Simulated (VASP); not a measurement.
## CaBr: single point with PBE

CaBr:

```
CELL_PARAMETERS angstrom
3.91702 0.00000 0.00000
-1.95851 3.39224 0.00000
0.00000 0.00000 4.34103
ATOMIC_POSITIONS crystal
Ca 0.00000 0.00000 0.00000
Br 0.33333 0.66667 0.50000
```

| Item | Value |
| --- | --- |
| Program | VASP 6.6.1 |
| Task | single point |
| Functional | PBE |
| Potentials or basis | VASP PAW PBE potentials, release 64 (Ca_sv, Br) |
| Cutoff | 500 eV |
| k mesh | 6 × 6 × 4 |
| Occupations | fermi-dirac, width 0.013 eV |
| Spin | no spin polarisation |

```json
{
  "Pressure": "0.4 GPa",
  "Band gap on the k mesh": "zero (an odd number of electrons rules out a gap without spin polarisation)"
}
```

Stress tensor (GPa, compression positive):
```
0.11 0.00 0.00
0.00 0.11 0.00
0.00 0.00 0.95
```

Levels at points of the mesh, in eV from the Fermi level:
```csv
k point,band 6,band 7,band 8,band 9,band 10,band 11,band 12,band 13
"(0.00, 0.00, 0.00)",-5.52,-4.55,-4.55,-1.80,0.56,2.33,2.33,2.84
"(0.50, 0.00, 0.00)",-6.87,-5.47,-4.93,-0.08,1.22,2.32,2.44,2.93
"(0.00, 0.00, 0.50)",-7.08,-4.48,-4.48,1.01,1.66,1.66,2.09,2.55
"(0.50, 0.00, 0.50)",-6.49,-6.20,-5.07,-0.30,1.77,2.80,3.55,3.58
```

Run time: 16 s on 1 thread of AMD EPYC (Zen 3), with other jobs on the host, peak memory 0.15 GiB.

Caveat: the k points lie up to 0.36 Å⁻¹ apart, too coarse for converged energies and pressures of a metal; an odd number of electrons without spin polarisation forces a metal; a magnetic or distorted state may lie lower.
